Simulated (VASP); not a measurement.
Hg2SbI:

```
Hg Sb I
1.0
     5.80449    0.00000    0.00000
    -2.90224    5.02683    0.00000
     0.00000    0.00000    4.44002
Hg Sb I
2 1 1
Direct
  0.33333 0.66667 0.00000
  0.66667 0.33333 0.00000
  0.00000 0.00000 0.00000
  0.00000 0.00000 0.50000
```

The cell was generated, and may not be a known phase.

- Program: VASP 6.6.1
- Task: relaxation of cell and atoms
- Functional: PBE
- Potentials or basis: VASP PAW PBE potentials, release 64 (Hg, Sb, I)
- Cutoff: 500 eV
- k mesh: 3 × 3 × 3
- Occupations: gaussian, width 0.15 eV
- Spin: no spin polarisation

At the start: pressure 30.7 GPa; volume 32.39 Å³/atom.

Q: How do energy, volume and symmetry change on relaxing?

A: Over 15 steps the energy falls by 2047.9 meV/atom and the volume is 39.61 Å³/atom (+22.3 %); space group P6/mmm (No. 191, to 0.1 Å) before and after.

The path:
```csv
step,energy change (eV),largest force (eV/Å),pressure (GPa),volume (Å³)
1,0.0000,0.0000,30.70,129.55
2,-5.2348,0.0000,-6.99,250.74
3,-7.8706,0.0000,-2.38,185.61
4,-7.8793,0.0000,-2.28,184.43
5,-7.9032,0.0000,-1.28,176.29
6,-7.9045,0.0000,-1.61,178.63
7,-7.9051,0.0000,-1.48,177.63
8,-8.0439,0.0000,-1.05,168.65
9,-8.0118,0.0000,3.65,142.92
10,-8.1584,0.0000,-0.07,159.12
11,-8.1718,0.0000,0.97,152.93
12,-8.1748,0.0000,0.60,154.87
13,-8.1877,0.0000,0.32,156.56
14,-8.1890,0.0000,0.38,156.16
15,-8.1916,0.0000,-0.02,158.46
```

Final structure:
```
Hg Sb I
1.0
     5.44861    0.00000    0.00000
    -2.72430    4.71863    0.00000
     0.00000    0.00000    6.16332
Hg Sb I
2 1 1
Direct
  0.33333 0.66667 0.00000
  0.66667 0.33333 0.00000
  0.00000 0.00000 0.00000
  0.00000 0.00000 0.50000
```

Caveat: the k points lie up to 0.44 Å⁻¹ apart in the final cell, too coarse for converged energies and pressures of a metal; the volume moved by over 15 % at a fixed basis, so the end points are rough.

Time and hardware: the PBE cell relaxation behind this (4 atoms in its input) took 8.2 min (wall time) on one MPI rank of Intel Xeon 8481C. Command: `mpirun -np 1 vasp_std > vasp.out`. The host was shared, so the time is rough.
